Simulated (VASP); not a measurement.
# Ni (P6/mmm) in VASP: a series of runs, part 2 of 3

VASP 6.6.1. The steps go on from the part before.

### Step 3. Single point, PBEsol (volume scaled by 0.88)

File INCAR:

```
SYSTEM = Ni
  PREC = Accurate
  ENCUT = 520
  EDIFF = 1E-6
  ISMEAR = -1
  SIGMA = 0.1
  LREAL = .FALSE.
  LASPH = .TRUE.
  NELM = 100
  ALGO = Normal
  ISIF = 2
  LWAVE = .FALSE.
  LCHARG = .FALSE.
  GGA = PS
  NBANDS = 22
```

File KPOINTS:

```
regular mesh
0
G
  10 10 15
  0 0 0
```

File POSCAR:

```
Ni
1.0
    3.7667879463      0.0000000000      0.0000000000
   -1.8833939732      3.2621340522      0.0000000000
    0.0000000000      0.0000000000      2.2654277508
Ni
3
Direct
    1.0000000000      1.0000000000      0.0000000000
    0.3333333333      0.6666666667      0.5000000000
    0.6666666667      0.3333333333      0.5000000000
```

Potentials or basis: VASP PAW PBE potentials, release 64 (Ni).

Launch:

```console
$ cat potpaw_PBE.64/Ni/POTCAR > POTCAR
$ mpirun -np 1 vasp_std > vasp.out
```

OUTCAR:

```text
SYSTEM = Ni
   PREC = Accurate
   ENCUT = 520
   EDIFF = 1E-6
   ISMEAR = -1
   LREAL = .FALSE.
   LASPH = .TRUE.
   NELM = 100
   ISIF = 2
   GGA = PS

 ion  position               nearest neighbor table
   1  0.000  0.000  0.000-   2 2.45   3 2.45   2 2.45   3 2.45   3 2.45   3 2.45   2 2.45   2 2.45
                             3 2.45   3 2.45   2 2.45   2 2.45
   2  0.333  0.667  0.500-   3 2.17   3 2.17   3 2.17   1 2.45   1 2.45   1 2.45   1 2.45   1 2.45
                             1 2.45
   3  0.667  0.333  0.500-   2 2.17   2 2.17   2 2.17   1 2.45   1 2.45   1 2.45   1 2.45   1 2.45
                             1 2.45

  LATTYP: Found a hexagonal cell.
 ALAT       =     3.7667879463
 C/A-ratio  =     0.6014216311

  Lattice vectors:

 A1 = (   3.7667879463,   0.0000000000,   0.0000000000)
 A2 = (  -1.8833939732,   3.2621340522,   0.0000000000)
 A3 = (   0.0000000000,   0.0000000000,   2.2654277508)

Analysis of symmetry for initial positions (statically):
=====================================================================
 Subroutine PRICEL returns:
 Original cell was already a primitive cell.

 Routine SETGRP: Setting up the symmetry group for a
 hexagonal supercell.

 Subroutine GETGRP returns: Found 24 space group operations
 (whereof 24 operations were pure point group operations)
 out of a pool of 24 trial point group operations.

The static configuration has the point symmetry D_6h.

Analysis of symmetry for dynamics (positions and initial velocities):
=====================================================================
 Subroutine PRICEL returns:
 Original cell was already a primitive cell.

 Routine SETGRP: Setting up the symmetry group for a
 hexagonal supercell.

 Subroutine GETGRP returns: Found 24 space group operations
 (whereof 24 operations were pure point group operations)
 out of a pool of 24 trial point group operations.

The dynamic configuration has the point symmetry D_6h.

 Subroutine INISYM returns: Found 24 space group operations
 (whereof 24 operations are pure point group operations),
 and found     1 'primitive' translations

----------------------------------------------------------------------------------------

                                     Primitive cell

  volume of cell :      27.8370

  direct lattice vectors                    reciprocal lattice vectors
     3.766787946  0.000000000  0.000000000     0.265478178  0.153273897  0.000000000
    -1.883393973  3.262134052  0.000000000     0.000000000  0.306547795  0.000000000
     0.000000000  0.000000000  2.265427751     0.000000000  0.000000000  0.441417741

  length of vectors
     3.766787946  3.766787946  2.265427751     0.306547795  0.306547795  0.441417741

  position of ions in fractional coordinates (direct lattice)
     0.000000000  0.000000000  0.000000000
     0.333333333  0.666666667  0.500000000
     0.666666667  0.333333333  0.500000000

  ion indices of the primitive-cell ions
   primitive index   ion index
                 1           1
                 2           2
                 3           3

----------------------------------------------------------------------------------------

 KPOINTS: regular mesh

Automatic generation of k-mesh.
 Grid dimensions read from file:
 generate k-points for:   10   10   15

 Generating k-lattice:

  Cartesian coordinates                     Fractional coordinates (reciprocal lattice)
     0.026547818  0.015327390  0.000000000     0.100000000  0.000000000  0.000000000
     0.000000000  0.030654779  0.000000000     0.000000000  0.100000000  0.000000000
     0.000000000  0.000000000  0.029427849     0.000000000  0.000000000  0.066666667

  Length of vectors
     0.030654779  0.030654779  0.029427849

  Shift w.r.t. Gamma in fractional coordinates (k-lattice)
     0.000000000  0.000000000  0.000000000

 Subroutine IBZKPT returns following result:
 ===========================================

 Found    112 irreducible k-points:

 Following reciprocal coordinates:
            Coordinates               Weight
  0.000000  0.000000  0.000000      1.000000
  0.100000 -0.000000  0.000000      6.000000
  0.200000 -0.000000  0.000000      6.000000
  0.300000  0.000000  0.000000      6.000000
  0.400000 -0.000000  0.000000      6.000000
  0.500000 -0.000000  0.000000      3.000000
[... 16 lines left out ...]
  0.300000  0.100000  0.066667     24.000000
  0.400000  0.100000  0.066667     24.000000
 [... further k-points ...]
   k-points           NKPTS =    112   k-points in BZ     NKDIM =    112   number of bands    NBANDS=     22
   number of dos      NEDOS =    301   number of ions     NIONS =      3
   total plane-waves  NPLWV =  14112
   dimension x,y,z NGX =    28 NGY =   28 NGZ =   18
   dimension x,y,z NGXF=    56 NGYF=   56 NGZF=   36
   ions per type =               3
   NGX,Y,Z   is equivalent  to a cutoff of  12.36, 12.36, 13.21 a.u.
   NGXF,Y,Z  is equivalent  to a cutoff of  24.72, 24.72, 26.42 a.u.
 SYSTEM =  Ni
   PREC   = accura    normal or accurate (medium, high low for compatibility)
   ISTART =      0    job   : 0-new  1-cont  2-samecut
   ICHARG =      2    charge: 1-file 2-atom 10-const
   ISPIN  =      1    spin polarized calculation?
   LNONCOLLINEAR =      F non collinear calculations
   LSORBIT =      F    spin-orbit coupling
   LASPH  =      T    aspherical Exc in radial PAW
   ENCUT  =  520.0 eV  38.22 Ry    6.18 a.u.   7.00  7.00  4.21*2*pi/ulx,y,z
   NELM   =    100;   NELMIN=  2; NELMDL= -5     # of ELM steps
   EDIFF  = 0.1E-05   stopping-criterion for ELM
   LREAL  =      F    real-space projection
   EDIFFG = 0.1E-04   stopping-criterion for IOM
   NSW    =      0    number of steps for IOM
   IBRION =     -1    ionic relax: 0-MD 1-quasi-New 2-CG
   NFREE  =      0    steps in history (QN), initial steepest desc. (CG)
   ISIF   =      2    stress and relaxation
   ISYM   =      2    0-nonsym 1-usesym 2-fastsym
   POTIM  = 0.5000    time-step for ionic-motion
   TEBEG  =    0.0;   TEEND  =   0.0 temperature during run
   PSTRESS=    0.0 pullay stress
   NELECT =      30.0000    total number of electrons
   NUPDOWN=      -1.0000    fix difference up-down
   EMIN   =  10.00;   EMAX   =-10.00  energy-range for DOS
   EFERMI =   0.00;   METHOD = LEGACY
   ISMEAR =    -1;   SIGMA  =   0.10  broadening in eV -4-tet -1-fermi 0-gaus
   EFERMI_NEDOS =   21; number of points for ismear=-14 and -15
   IALGO  =     38    algorithm
   IMIX   =      4    mixing-type and parameters
     AMIX     =   0.40;   BMIX     =  1.00
     AMIX_MAG =   1.60;   BMIX_MAG =  1.00
  volume/ion in A,a.u.               =       9.28        62.62
  Fermi-wavevector in a.u.,A,eV,Ry     =   1.678447  3.171804 38.330100  2.817183
  Thomas-Fermi vector in A             =   2.762534
   LORBIT       =      0    0 simple, 1 ext, 2 COOP (PROOUT), +10 PAW based schemes
   GGA     = PS    functional components
   LHFCALC =     F    Hartree Fock is set to
   AEXX    =    0.0000 exact exchange contribution
   IVDW    =     0    specifies the selected vdW correction
   LEPSILON=     F    determine dielectric tensor
   LRPA    =     F    only Hartree local field effects (RPA)
 non-spin polarized calculation
  energy-cutoff  :      520.00
  volume of cell :       27.84
 maximum number of plane-waves:       760
 NGX is ok and might be reduce to    28
   NGX = 13   NGY = 13   NGZ =  9

 number of electron      29.9999997 magnetization

 Free energy of the ion-electron system (eV)
  ---------------------------------------------------
  ext. energy  EPLUGINS =         0.00000000
  ---------------------------------------------------
  free energy    TOTEN  =       -17.64680645 eV

  energy without entropy =      -17.42564938  energy(sigma->0) =      -17.53622792

 E-fermi :  11.5209     XC(G=0): -14.3975

 val. band max:       11.5208526625   @ k =   0.4000   0.1000   0.4667
 cond. band min:      11.5245591949   @ k =   0.4000   0.2000   0.4667
 fundamental gap:      0.0037065323
 Fermi energy:        11.5209295369

 k-point     1 :       0.0000    0.0000    0.0000
  band No.  band energies     occupation
      1       1.4246      2.00000
      2       6.6512      2.00000
      3       8.0753      2.00000
      4       8.0753      2.00000
      5       8.0820      2.00000
      6       8.0820      2.00000
[... 14 lines left out ...]
     21      21.5883      0.00000
     22      21.6865      0.00000
[... 552 lines left out ...]
  band No.  band energies     occupation
      1       4.4208      2.00000
      2       5.4418      2.00000
      3       6.1599      2.00000
      4       7.8762      2.00000
      5       8.0217      2.00000
      6       8.1802      2.00000
[... 14 lines left out ...]
     21      29.0071      0.00000
     22      30.1582      0.00000

 [... further k-points ...]
[... 5 lines left out ...]
  --------------------------------------------------------------------------------------
  -------------------------------------------------------------------------------------
  Total        6.7369582      6.7369582      6.4337535     -0.0000000     -0.0000000      0.0000000
  in kB      387.7494945    387.7494945    370.2983764     -0.0000000     -0.0000000      0.0000000
  external PRESSURE =     381.9324551 kB  Pullay stress =       0.0000000 kB

 VOLUME and BASIS-vectors are now :
 -----------------------------------------------------------------------------
  energy-cutoff  :      520.00
  volume of cell :       27.84
      direct lattice vectors                 reciprocal lattice vectors
     3.766787946  0.000000000  0.000000000     0.265478178  0.153273897  0.000000000
    -1.883393973  3.262134052  0.000000000     0.000000000  0.306547795  0.000000000
     0.000000000  0.000000000  2.265427751     0.000000000  0.000000000  0.441417741

 POSITION                                       TOTAL-FORCE (eV/Angst)
 -----------------------------------------------------------------------------------
      0.00000      0.00000      0.00000         0.000000      0.000000      0.000000
     -0.00000      2.17476      1.13271        -0.000000     -0.000000      0.000000
      1.88339      1.08738      1.13271         0.000000      0.000000      0.000000
 -----------------------------------------------------------------------------------
    total drift:                                0.000000      0.000000     -0.000000

  FREE ENERGIE OF THE ION-ELECTRON SYSTEM (eV)
  ---------------------------------------------------
  free  energy   TOTEN  =       -17.6468064536 eV

  energy  without entropy=      -17.4256493805  energy(sigma->0) =      -17.53622792
```

Wall time 47 s (1 thread of Intel Xeon Platinum 8259CL at 2.50GHz (Skylake/Cascade Lake), shared host); peak memory 0.17 GiB.

What came out:

| Property | Result |
| --- | --- |
| Free energy | -17.6468 eV |
| Pressure | 38.2 GPa |
| Band gap on the k mesh | zero (band 15 reaches 12.03 eV, above the bottom of band 16 at 11.32 eV) |

Stress tensor (GPa, compression positive):
```
38.77  0.00  0.00
 0.00 38.77  0.00
 0.00  0.00 37.03
```

Caveat: the PAW data sets were made with another functional, which shifts forces and pressure a little; the run has no spin polarisation. Spin polarisation is off, so any magnetic state and its effect on volume and gap are missing.

### Step 4. Single point, PBEsol (volume scaled by 0.92)

File INCAR:

```
SYSTEM = Ni
ALGO = Normal
EDIFF = 1E-6
ENCUT = 520
GGA = PS
ISIF = 2
ISMEAR = -1
LASPH = .True.
LCHARG = .False.
LREAL = .False.
LWAVE = .False.
NBANDS = 22
NELM = 80
PREC = Accurate
SIGMA = 0.1
```

File KPOINTS:

```
k-points
0
Gamma
  10 10 15
  0 0 0
```

File POSCAR:

```
Ni
1.0
    3.8230169518      0.0000000000      0.0000000000
   -1.9115084759      3.3108297993      0.0000000000
    0.0000000000      0.0000000000      2.2992450910
Ni
3
Direct
    1.0000000000      1.0000000000      0.0000000000
    0.3333333333      0.6666666667      0.5000000000
    0.6666666667      0.3333333333      0.5000000000
```

Launch:

```console
$ cat potpaw_PBE.64/Ni/POTCAR > POTCAR
$ mpirun -np 1 vasp_std > vasp.out
```

Run time: 48 s. Hardware: 1 thread of Intel Xeon Platinum 8259CL at 2.50GHz (Skylake/Cascade Lake), shared host; peak memory 0.17 GiB.

The run converged. Its results:

```yaml
Free_energy: -17.8832 eV
Pressure: 22.3 GPa
Band_gap_on_the_k_mesh: zero (band 15 reaches 11.26 eV, above the bottom of band 16 at 10.59 eV)
```

Stress tensor (GPa, compression positive):
```
22.72  0.00  0.00
 0.00 22.72  0.00
 0.00  0.00 21.56
```

Levels at points of the mesh, in eV from the Fermi level:
| k point | band 12 | band 13 | band 14 | band 15 | band 16 | band 17 | band 18 | band 19 |
| --- | --- | --- | --- | --- | --- | --- | --- | --- |
| (0.00, 0.00, 0.00) | -1.23 | -1.17 | -1.17 | 0.11 | 0.11 | 6.85 | 6.85 | 6.86 |
| (0.50, 0.00, 0.00) | -0.49 | -0.26 | -0.24 | -0.22 | -0.15 | -0.04 | 0.14 | 7.41 |

Caveat: the PAW data sets were made with another functional, which shifts forces and pressure a little; the run has no spin polarisation.

### Step 5. Single point, PBEsol (volume scaled by 0.96)

File INCAR:

```
  ALGO = Normal
  EDIFF = 1E-6
  ENCUT = 520
  GGA = PS
  ISIF = 2
  ISMEAR = -1
  LASPH = True
  LCHARG = False
  LREAL = False
  LWAVE = False
  NBANDS = 22
  NELM = 80
  PREC = Accurate
  SIGMA = 0.1
```

File KPOINTS:

```
k-points
0
Gamma
  10 10 15
```

File POSCAR:

```
Ni
1.0
    3.8776388594      0.0000000000      0.0000000000
   -1.9388194297      3.3581337589      0.0000000000
    0.0000000000      0.0000000000      2.3320958877
Ni
3
Direct
    1.0000000000      1.0000000000      0.0000000000
    0.3333333333      0.6666666667      0.5000000000
    0.6666666667      0.3333333333      0.5000000000
```

Potentials or basis: VASP PAW PBE potentials, release 64 (Ni).

Launch:

```console
$ cat potpaw_PBE.64/Ni/POTCAR > POTCAR
$ mpirun -np 1 vasp_std > vasp.out
```

OUTCAR:

```text
EDIFF = 1E-6
   ENCUT = 520
   GGA = PS
   ISIF = 2
   ISMEAR = -1
   LASPH = True
   LREAL = False
   NELM = 80
   PREC = Accurate

 ion  position               nearest neighbor table
   1  0.000  0.000  0.000-   2 2.52   3 2.52   2 2.52   3 2.52   2 2.52   2 2.52   3 2.52   3 2.52
                             3 2.52   3 2.52   2 2.52   2 2.52
   2  0.333  0.667  0.500-   3 2.24   3 2.24   3 2.24   1 2.52   1 2.52   1 2.52   1 2.52   1 2.52
                             1 2.52
   3  0.667  0.333  0.500-   2 2.24   2 2.24   2 2.24   1 2.52   1 2.52   1 2.52   1 2.52   1 2.52
                             1 2.52

  LATTYP: Found a hexagonal cell.
[... 792 lines left out ...]
 [... further k-points ...]
[... 5 lines left out ...]
  --------------------------------------------------------------------------------------
  -------------------------------------------------------------------------------------
  Total        1.9169368      1.9169368      1.7851397      0.0000000      0.0000000      0.0000000
  in kB      101.1361978    101.1361978     94.1826763      0.0000000      0.0000000      0.0000000
  external PRESSURE =      98.8183573 kB  Pullay stress =       0.0000000 kB

 VOLUME and BASIS-vectors are now :
 -----------------------------------------------------------------------------
  energy-cutoff  :      520.00
  volume of cell :       30.37
      direct lattice vectors                 reciprocal lattice vectors
     3.877638859  0.000000000  0.000000000     0.257888895  0.148892223  0.000000000
    -1.938819430  3.358133759  0.000000000     0.000000000  0.297784446  0.000000000
     0.000000000  0.000000000  2.332095888     0.000000000  0.000000000  0.428798835

 POSITION                                       TOTAL-FORCE (eV/Angst)
 -----------------------------------------------------------------------------------
      0.00000      0.00000      0.00000        -0.000000      0.000000      0.000000
     -0.00000      2.23876      1.16605         0.000000      0.000000      0.000000
      1.93882      1.11938      1.16605        -0.000000      0.000000     -0.000000
 -----------------------------------------------------------------------------------
    total drift:                               -0.000000      0.000000      0.000000

  FREE ENERGIE OF THE ION-ELECTRON SYSTEM (eV)
  ---------------------------------------------------
  free  energy   TOTEN  =       -18.0084084250 eV

  energy  without entropy=      -17.7679353461  energy(sigma->0) =      -17.88817189
```

stdout:

```text
POSCAR found type information on POSCAR Ni
 POSCAR found :  1 types and       3 ions
 scaLAPACK will be used
 -----------------------------------------------------------------------------
|                                                                             |
|                                                                             |
|     You enforced a specific xc type in the INCAR file but a different       |
|     I HOPE YOU KNOW WHAT YOU ARE DOING!                                     |
|                                                                             |
 -----------------------------------------------------------------------------

 LDA part: xc-table for (Slater+PW92), standard interpolation
 POSCAR, INCAR and KPOINTS ok, starting setup
 FFT: planning ... GRIDC
 FFT: planning ... GRID_SOFT
 FFT: planning ... GRID
 WAVECAR not read
 entering main loop
```

Run time: 64 s. Hardware: 1 thread of Intel Xeon Platinum 8259CL at 2.50GHz (Skylake/Cascade Lake), shared host; peak memory 0.18 GiB.

Results:

| Property | Result |
| --- | --- |
| Free energy | -18.0084 eV |
| Pressure | 9.9 GPa |
| Band gap on the k mesh | zero (band 15 reaches 10.55 eV, above the bottom of band 16 at 9.93 eV) |

Stress tensor (GPa, compression positive):
```
10.11  0.00  0.00
 0.00 10.11  0.00
 0.00  0.00  9.42
```

Caveat: the PAW data sets were made with another functional, which shifts forces and pressure a little; the run has no spin polarisation. Spin polarisation is off, so any magnetic state and its effect on volume and gap are missing.

(Part 2 of 3 ends here.)
